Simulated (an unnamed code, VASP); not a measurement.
## HClF2: VASP beside the unnamed code

Contents of INCAR:

```
SYSTEM = HClF2
PREC = Accurate ; ENCUT = 520
EDIFF = 1E-6 ; ISMEAR = 0
SIGMA = 0.02 ; LREAL = .FALSE.
LASPH = .TRUE. ; NELM = 60
ALGO = Normal ; ISIF = 2
LWAVE = .FALSE. ; LCHARG = .FALSE.
GGA = PE ; IVDW = 12
NBANDS = 19
```

File KPOINTS:

```
regular mesh
0
G
  12 12 6
  0 0 0
```

The input POSCAR:

```
HClF2
1.0
    3.7897615681      0.0000000000      0.0000000000
   -1.8948807840      3.2820297922      0.0000000000
    0.0000000000      0.0000000000      6.0537510475
H Cl F
1 1 2
Direct
    0.0000000000      0.0000000000      0.5000000000
    0.0000000000      0.0000000000      0.0000000000
    0.0000000000      0.0000000000      0.3128112326
    0.0000000000      0.0000000000      0.6871887674
```

Input for the unnamed code:

```yaml
crystal:
  lattice:
    - [3.7897615681, 0.0, 0.0]
    - [-1.894880784, 3.2820297922, 0.0]
    - [0.0, 0.0, 6.0537510475]
  atoms:
    - { symbol: H, position: [0.0, 0.0, 0.5] }
    - { symbol: Cl, position: [0.0, 0.0, 0.0] }
    - { symbol: F, position: [0.0, 0.0, 0.3128112326] }
    - { symbol: F, position: [0.0, 0.0, 0.6871887674] }
basis:
  ecutwfc: 420
kpoints:
  mp_grid: { grid: [12, 12, 6] }
  band_path:
    path:
      - [[0.0, 0.0, 0.0], [0.5, 0.0, 0.0], [0.33333333, 0.33333333, 0.0], [0.0, 0.0, 0.0], [0.0, 0.0, 0.5], [0.5, 0.0, 0.5], [0.33333333, 0.33333333, 0.5], [0.0, 0.0, 0.5]]
      - [[0.5, 0.0, 0.5], [0.5, 0.0, 0.0]]
      - [[0.33333333, 0.33333333, 0.5], [0.33333333, 0.33333333, 0.0]]
    npoints: 14
hamiltonian:
  xc: pbe
  dispersion: d3bj
scf:
  occupations: { method: gaussian, width: 0.02 }
  n_extra_bands: 10
output:
  forces: true
  stress: true
  eigenvalues: true
  populations: true
  dos: { projected: true, de: 0.02, nscf_kmesh: { grid: [18, 18, 9] } }
  bader: true
  write_density: true
  write_potential: true
  elf: true
  volumetric_format: npy
```

Alike in both runs: task single point; functional PBE; dispersion D3(BJ); k mesh 12 × 12 × 6; occupations gaussian, width 0.02 eV; no spin polarisation.

|  | VASP | unnamed code |
| --- | --- | --- |
| version | VASP 6.6.1 | unnamed code |
| potentials or method | VASP PAW PBE potentials, release 64 (H, Cl, F) | scalar-relativistic, plane waves, PAW |
| plane-wave cutoff (eV) | 520 | 420 |
| valence electrons in the cell | 22 | 22 |

VASP gave:

- gap on the k mesh at the Fermi level (eV): 1.20
- least direct gap on the mesh (eV): 1.20
- pressure (GPa): -0.2
- rms of the force components (eV/Å): 0.033

**Question.** Which values does the unnamed code return?

**Answer.** gap on the k mesh at the Fermi level (eV): 1.19; least direct gap on the mesh (eV): 1.19; pressure (GPa): 0.0; rms of the force components (eV/Å): 0.000.

Atom by atom the forces differ by 0.033 eV/Å (rms over components).

Time and hardware:

- unnamed code: 35 s of wall time on 1 thread of an Arm Neoverse V2, started by `dft run input.yaml --threads 1 --pin off --max-ram 2560MiB --backend cpu --events-out ev --progress --plain --runs-dir out`.

Each time is that of a single run on a host shared with other jobs, which can slow it. A time includes anything else that the run computed. The unnamed code was a development build.
